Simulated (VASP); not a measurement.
# SiC (Fm-3m) in VASP: a series of runs

The runs below take SiC through single point, with LDA.

Everything below comes from runs of VASP 6.6.1. Logs are shortened: lines on timing, memory, paths and dates and some standing lists are left out, and cuts for length are marked.

### Step 1. The cell of the first run

The structure is cubic, space group Fm-3m (No. 225). Conventional cell: a = 4.600 Å, b = 4.600 Å, c = 4.600 Å, α = 90.00°, β = 90.00°, γ = 90.00°. C (site symmetry m-3m) has 6 Si at 2.30 Å within 3.0 Å. Within 3.0 Å of Si (site symmetry m-3m) lie 6 C at 2.30 Å.

### Step 2. Single point, LDA

File INCAR:

```
SYSTEM = SiC
PREC = Accurate
ENCUT = 520
EDIFF = 1E-6
ISMEAR = 0
SIGMA = 0.05
LREAL = .FALSE.
LASPH = .TRUE.
NELM = 60
ALGO = Normal
ISIF = 2
LWAVE = .FALSE.
LCHARG = .FALSE.
GGA = CA
NBANDS = 11
```

File KPOINTS:

```
Automatic mesh
0
G
  6 6 6
  0 0 0
```

File POSCAR:

```
SiC
1.0
    0.0000000000      2.3000000000      2.3000000000
    2.3000000000      0.0000000000      2.3000000000
    2.3000000000      2.3000000000      0.0000000000
C Si
1 1
Direct
    0.0000000000      0.0000000000      0.0000000000
    0.5000000000      0.5000000000      0.5000000000
```

Potentials or basis: VASP PAW LDA potentials, release 64 (C, Si).

Started as:

```sh
cat potpaw_LDA.64/C/POTCAR potpaw_LDA.64/Si/POTCAR > POTCAR
mpirun -np 1 vasp_std > vasp.out
```

OUTCAR:

```text
SYSTEM = SiC
   PREC = Accurate
   ENCUT = 520
   EDIFF = 1E-6
   ISMEAR = 0
   LREAL = .FALSE.
   LASPH = .TRUE.
   NELM = 60
   ISIF = 2
   GGA = CA

 ion  position               nearest neighbor table
   1  0.000  0.000  0.000-   2 2.30   2 2.30   2 2.30   2 2.30   2 2.30   2 2.30
   2  0.500  0.500  0.500-   1 2.30   1 2.30   1 2.30   1 2.30   1 2.30   1 2.30

  LATTYP: Found a face centered cubic cell.
 ALAT       =     4.6000000000

  Lattice vectors:

 A1 = (   0.0000000000,   2.3000000000,   2.3000000000)
 A2 = (   2.3000000000,   0.0000000000,   2.3000000000)
 A3 = (   2.3000000000,   2.3000000000,   0.0000000000)

Analysis of symmetry for initial positions (statically):
=====================================================================
 Subroutine PRICEL returns:
 Original cell was already a primitive cell.

 Routine SETGRP: Setting up the symmetry group for a
 face centered cubic supercell.

 Subroutine GETGRP returns: Found 48 space group operations
 (whereof 48 operations were pure point group operations)
 out of a pool of 48 trial point group operations.

The static configuration has the point symmetry O_h .

Analysis of symmetry for dynamics (positions and initial velocities):
=====================================================================
 Subroutine PRICEL returns:
 Original cell was already a primitive cell.

 Routine SETGRP: Setting up the symmetry group for a
 face centered cubic supercell.

 Subroutine GETGRP returns: Found 48 space group operations
 (whereof 48 operations were pure point group operations)
 out of a pool of 48 trial point group operations.

The dynamic configuration has the point symmetry O_h .

 Subroutine INISYM returns: Found 48 space group operations
 (whereof 48 operations are pure point group operations),
 and found     1 'primitive' translations

----------------------------------------------------------------------------------------

                                     Primitive cell

  volume of cell :      24.3340

  direct lattice vectors                    reciprocal lattice vectors
     0.000000000  2.300000000  2.300000000    -0.217391304  0.217391304  0.217391304
     2.300000000  0.000000000  2.300000000     0.217391304 -0.217391304  0.217391304
     2.300000000  2.300000000  0.000000000     0.217391304  0.217391304 -0.217391304

  length of vectors
     3.252691193  3.252691193  3.252691193     0.376532784  0.376532784  0.376532784

  position of ions in fractional coordinates (direct lattice)
     0.000000000  0.000000000  0.000000000
     0.500000000  0.500000000  0.500000000

  ion indices of the primitive-cell ions
[... 76 lines left out ...]
   PSTRESS=    0.0 pullay stress
   NELECT =       8.0000    total number of electrons
   NUPDOWN=      -1.0000    fix difference up-down
   EMIN   =  10.00;   EMAX   =-10.00  energy-range for DOS
   EFERMI =   0.00;   METHOD = LEGACY
   ISMEAR =     0;   SIGMA  =   0.05  broadening in eV -4-tet -1-fermi 0-gaus
   EFERMI_NEDOS =   21; number of points for ismear=-14 and -15
   IALGO  =     38    algorithm
   IMIX   =      4    mixing-type and parameters
     AMIX     =   0.40;   BMIX     =  1.00
     AMIX_MAG =   1.60;   BMIX_MAG =  1.00
  volume/ion in A,a.u.               =      12.17        82.11
  Fermi-wavevector in a.u.,A,eV,Ry     =   1.129883  2.135170 17.369696  1.276637
  Thomas-Fermi vector in A             =   2.266578
   LORBIT       =      0    0 simple, 1 ext, 2 COOP (PROOUT), +10 PAW based schemes
   GGA     = CA    functional components
   LHFCALC =     F    Hartree Fock is set to
   AEXX    =    0.0000 exact exchange contribution
   IVDW    =     0    specifies the selected vdW correction
   LEPSILON=     F    determine dielectric tensor
   LRPA    =     F    only Hartree local field effects (RPA)
 non-spin polarized calculation
 Gauss-broadening in eV      SIGMA  =   0.05
  energy-cutoff  :      520.00
  volume of cell :       24.33
 maximum number of plane-waves:       662
   NGX = 13   NGY = 13   NGZ = 13

 number of electron       8.0000000 magnetization

 Free energy of the ion-electron system (eV)
  ---------------------------------------------------
  ext. energy  EPLUGINS =         0.00000000
  ---------------------------------------------------
  free energy    TOTEN  =       -13.68020187 eV

  energy without entropy =      -13.67898001  energy(sigma->0) =      -13.67959094

 E-fermi :   6.8926     XC(G=0): -11.1834

 val. band max:        6.8493285758   @ k =   0.3333   0.0000   0.0000
 cond. band min:       6.9927444790   @ k =   0.1667   0.0000   0.0000
 fundamental gap:      0.1434159032
 Fermi energy:         6.8926062113

 k-point     1 :       0.0000    0.0000    0.0000
  band No.  band energies     occupation
      1      -7.2842      2.00000
      2       7.1138      0.00000
      3       7.1138      0.00000
      4       7.1138      0.00000
      5       9.0306      0.00000
      6      15.7313      0.00000
      7      15.7313      0.00000
      8      15.7313      0.00000
      9      15.9213      0.00000
     10      15.9213      0.00000
     11      15.9213      0.00000
[... 197 lines left out ...]
 k-point    16 :      -0.3333    0.5000    0.1667
  band No.  band energies     occupation
      1      -2.2573      2.00000
      2       1.0609      2.00000
      3       1.3943      2.00000
      4       2.7835      2.00000
      5       8.2493      0.00000
      6      13.6502      0.00000
      7      13.8045      0.00000
      8      16.7590      0.00000
      9      17.6746      0.00000
     10      21.1288      0.00000
     11      25.0203      0.00000

------------------------ aborting loop because EDIFF is reached ----------------------------------------

  FORCE on cell =-STRESS in cart. coord.  units (eV):
  Direction    XX          YY          ZZ          XY          YZ          ZX
  --------------------------------------------------------------------------------------
  -------------------------------------------------------------------------------------
  Total       -6.4470409     -6.4470409     -6.4470409      0.0000000      0.0000000     -0.0000000
  in kB     -424.4802641   -424.4802641   -424.4802641      0.0000000      0.0000000     -0.0000000
  external PRESSURE =    -424.4802641 kB  Pullay stress =       0.0000000 kB

 VOLUME and BASIS-vectors are now :
 -----------------------------------------------------------------------------
  energy-cutoff  :      520.00
  volume of cell :       24.33
      direct lattice vectors                 reciprocal lattice vectors
     0.000000000  2.300000000  2.300000000    -0.217391304  0.217391304  0.217391304
     2.300000000  0.000000000  2.300000000     0.217391304 -0.217391304  0.217391304
     2.300000000  2.300000000  0.000000000     0.217391304  0.217391304 -0.217391304

 POSITION                                       TOTAL-FORCE (eV/Angst)
 -----------------------------------------------------------------------------------
      0.00000      0.00000      0.00000        -0.000000     -0.000000      0.000000
      2.30000      2.30000      2.30000         0.000000      0.000000     -0.000000
 -----------------------------------------------------------------------------------
    total drift:                                0.000000     -0.000000     -0.000000

  FREE ENERGIE OF THE ION-ELECTRON SYSTEM (eV)
  ---------------------------------------------------
  free  energy   TOTEN  =       -13.6802018746 eV

  energy  without entropy=      -13.6789800053  energy(sigma->0) =      -13.67959094
```

OSZICAR:

```text
N       E                     dE             d eps       ncg     rms          rms(c)
DAV:   1     0.954561384910E+00    0.95456E+00   -0.37005E+03   352   0.632E+02
DAV:   2    -0.138960832444E+02   -0.14851E+02   -0.14252E+02   472   0.860E+01
DAV:   3    -0.145019876766E+02   -0.60590E+00   -0.56139E+00   438   0.139E+01
DAV:   4    -0.145046071940E+02   -0.26195E-02   -0.26193E-02   391   0.120E+00
DAV:   5    -0.145046179497E+02   -0.10756E-04   -0.10756E-04   434   0.737E-02    0.540E+00
DAV:   6    -0.136951823005E+02    0.80944E+00   -0.54493E+00   388   0.854E+00    0.190E+00
DAV:   7    -0.136860090509E+02    0.91732E-02   -0.17365E-01   373   0.251E+00    0.104E+00
DAV:   8    -0.136814689454E+02    0.45401E-02   -0.35171E-02   358   0.105E+00    0.206E-01
DAV:   9    -0.136801907581E+02    0.12782E-02   -0.62299E-03   394   0.314E-01    0.726E-02
DAV:  10    -0.136802290803E+02   -0.38322E-04   -0.70631E-04   397   0.136E-01    0.337E-02
DAV:  11    -0.136802023323E+02    0.26748E-04   -0.11370E-04   373   0.447E-02    0.136E-02
DAV:  12    -0.136802018571E+02    0.47515E-06   -0.11178E-05   385   0.180E-02    0.107E-03
DAV:  13    -0.136802018746E+02   -0.17407E-07   -0.15904E-07   182   0.296E-03
   1 F= -.13680202E+02 E0= -.13679591E+02  d E =-.122187E-02
```

It took 6.9 s on 1 thread of Intel Xeon 8259CL, shared host; peak memory 0.09 GiB.

What came out:

| Quantity | Value |
| --- | --- |
| Free energy | -13.6802 eV |
| Pressure | -42.4 GPa |
| Band gap on the k mesh | zero (bands 4 and 5 overlap by 3.15 eV) |

Caveat: the k points lie up to 0.39 Å⁻¹ apart, too coarse for converged energies and pressures of a metal.

### Step 3. Single point, LDA (6.63 Å³/atom)

This run uses another cell than the first one, of 6.63 Å³/atom.

File INCAR:

```
ALGO = Normal ; EDIFF = 1E-6
ENCUT = 520 ; GGA = CA
ISIF = 2 ; ISMEAR = -1
LASPH = T ; LCHARG = T
LELF = T ; LREAL = F
LVHAR = T ; LWAVE = F
NBANDS = 11 ; NELM = 100
PREC = Accurate ; SIGMA = 0.15
```

File KPOINTS:

```
k-points
0
Gamma
  20 20 20
```

File POSCAR:

```
SiC
1.0
    0.0000000000      1.8783000000      1.8783000000
    1.8783000000      0.0000000000      1.8783000000
    1.8783000000      1.8783000000      0.0000000000
C Si
1 1
Direct
    0.0000000000      0.0000000000      0.0000000000
    0.5000000000      0.5000000000      0.5000000000
```

Potentials or basis: VASP PAW LDA potentials, release 64 (C, Si).

Started as:

```sh
cat potpaw_LDA.64/C/POTCAR potpaw_LDA.64/Si/POTCAR > POTCAR
mpirun -np 1 vasp_std > vasp.out
```

It took 51 s on 1 thread of Intel Xeon 8259CL, shared host; peak memory 0.11 GiB.

It converged, with:

| Quantity | Value |
| --- | --- |
| Free energy | -14.6957 eV |
| Pressure | 80.8 GPa |
| Band gap on the k mesh | 0.72 eV (least direct gap 5.97 eV) |

Levels at points of the mesh, in eV from the valence-band top:
| k point | band 1 | band 2 | band 3 | band 4 | band 5 | band 6 | band 7 | band 8 |
| --- | --- | --- | --- | --- | --- | --- | --- | --- |
| (0.00, 0.00, 0.00) | -21.15 | 0.00 | 0.00 | 0.00 | 8.96 | 8.96 | 8.96 | 12.05 |
| (0.50, 0.00, 0.00) | -14.99 | -13.46 | -1.71 | -1.71 | 6.31 | 6.31 | 7.49 | 12.09 |
| (0.50, 0.50, 0.00) | -12.55 | -11.97 | -5.24 | -5.24 | 0.72 | 1.39 | 18.08 | 18.16 |

Caveat: the cell stands under pressure; semilocal functionals underestimate gaps, and a narrow one can read as zero.

The gap in the log of VASP goes by the Fermi energy; the results here count the filled bands.